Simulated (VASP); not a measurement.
Write the native input for VASP 6.6.1 that does the following.

```
Task                   : single point
Functional             : PBEsol
Potentials or basis    : VASP PAW PBE potentials, release 64 (Sr_sv, Ti_sv, O)
Cutoff                 : 600 eV
k mesh                 : 8 × 8 × 8
Occupations            : gaussian, width 0.02 eV
Spin                   : no spin polarisation
Dipole correction      : no
Further INCAR settings : ALGO = Normal; EDIFF = 1e-06; NBANDS = 28
```

The structure of SrTiO3 lies in POSCAR:

```
SrTiO3
1.0
    3.8914158889      0.0000000000      0.0000000000
    0.0000000000      3.8914158889      0.0000000000
    0.0000000000      0.0000000000      3.8914158889
Sr Ti O
1 1 3
Direct
    0.0000000000      0.0000000000      0.0000000000
    0.5000000000      0.5000000000      0.5000000000
    0.5000000000      0.5000000000      0.0000000000
    0.0000000000      0.5000000000      0.5000000000
    0.5000000000      0.0000000000      0.5000000000
```

One way to write it, as run:

INCAR

```
SYSTEM = SrTiO3
PREC     = Accurate       ! precision mode
ENCUT    = 600            ! plane-wave cutoff, eV
EDIFF    = 1E-6           ! SCF threshold, eV
ISMEAR   = 0              ! smearing method
SIGMA    = 0.02           ! smearing width, eV
LREAL    = .FALSE.        ! projectors in reciprocal space
LASPH    = .TRUE.         ! aspherical terms in the spheres
NELM     = 120            ! most SCF steps
ALGO     = Normal         ! electronic algorithm
ISIF     = 2              ! what is computed and relaxed
LWAVE    = .FALSE.        ! write WAVECAR
LCHARG   = .TRUE.         ! write CHGCAR
GGA      = PS             ! functional
LELF     = .TRUE.         ! ELF
LVHAR    = .TRUE.       
NBANDS   = 28             ! bands
GGA_COMPAT= .FALSE.
```

KPOINTS

```
regular mesh
0
G
  8 8 8
  0 0 0
```

Potentials or basis: VASP PAW PBE potentials, release 64 (Sr_sv, Ti_sv, O).

Command:

```console
$ cat potpaw_PBE.64/Sr_sv/POTCAR potpaw_PBE.64/Ti_sv/POTCAR potpaw_PBE.64/O/POTCAR > POTCAR
$ mpirun -np 1 vasp_std > vasp.out
```

Results of the run:

```json
{
  "Pressure": "0.5 GPa",
  "Band gap on the k mesh": "1.82 eV (least direct gap 2.17 eV)"
}
```

Caveat: the PAW data sets were made with another functional, which shifts forces and pressure a little.

Wall time 62 s on 1 thread of Intel Xeon 8481C, with other jobs on the host, peak memory 0.22 GiB.
